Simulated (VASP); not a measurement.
Set up this calculation in VASP 6.6.1, as the native input.

* Task: single point
* Functional: PBE
* Dispersion: D3(BJ)
* Potentials or basis: VASP PAW PBE potentials, release 64 (Sn_d, Se)
* Cutoff: 500 eV
* k mesh: 8 × 8 × 3
* Occupations: fermi-dirac, width 0.05 eV
* Spin: no spin polarisation
* Dipole correction: no
* Further INCAR settings: ALGO = Normal; EDIFF = 1e-06; NBANDS = 35

The structure of SnSe2 lies in POSCAR:

```
SnSe2
1.0
   -3.8109987816      0.0000000000      0.0000000000
   -1.9054993908     -3.3004217586      0.0000000000
    0.0000000000      0.0000000000     11.9740000000
Sn Se
2 4
Direct
    0.0000000000      0.0000000000      0.7687907132
    0.0000000000      0.0000000000      0.2562635711
    0.3333333333      0.3333333333      0.8969224987
    0.3333333333      0.3333333333      0.3843953566
    0.6666666667      0.6666666667      0.1281317855
    0.6666666667      0.6666666667      0.6406589277
```

One way to write it, as run:

INCAR

```
ALGO = Normal
EDIFF = 1E-6
ENCUT = 500
GGA = PE
GGA_COMPAT = F
ISIF = 2
ISMEAR = -1
IVDW = 12
LASPH = T
LCHARG = T
LELF = T
LREAL = F
LVHAR = T
LWAVE = F
NBANDS = 35
NELM = 120
PREC = Accurate
SIGMA = 0.05
```

KPOINTS

```
k-points
0
Gamma
  8 8 3
```

Potentials or basis: VASP PAW PBE potentials, release 64 (Sn_d, Se).

Command:

```sh
$ cat potpaw_PBE.64/Sn_d/POTCAR potpaw_PBE.64/Se/POTCAR > POTCAR
$ mpirun -np 1 vasp_std > vasp.out
```

It gave:

```json
{
  "Pressure": "3.5 GPa",
  "Largest force": "0.737 eV/Å",
  "Band gap on the k mesh": "0.61 eV (least direct gap 0.93 eV)",
  "Dispersion energy per atom": "-0.371 eV"
}
```

Caveat: the cell stands under pressure; semilocal functionals underestimate gaps, and a narrow one can read as zero; spin-orbit coupling is left out, which moves the levels of the heavy elements.

Run time: 2.1 min on 1 thread of Intel Xeon 8481C, on a shared host, peak memory 0.31 GiB.
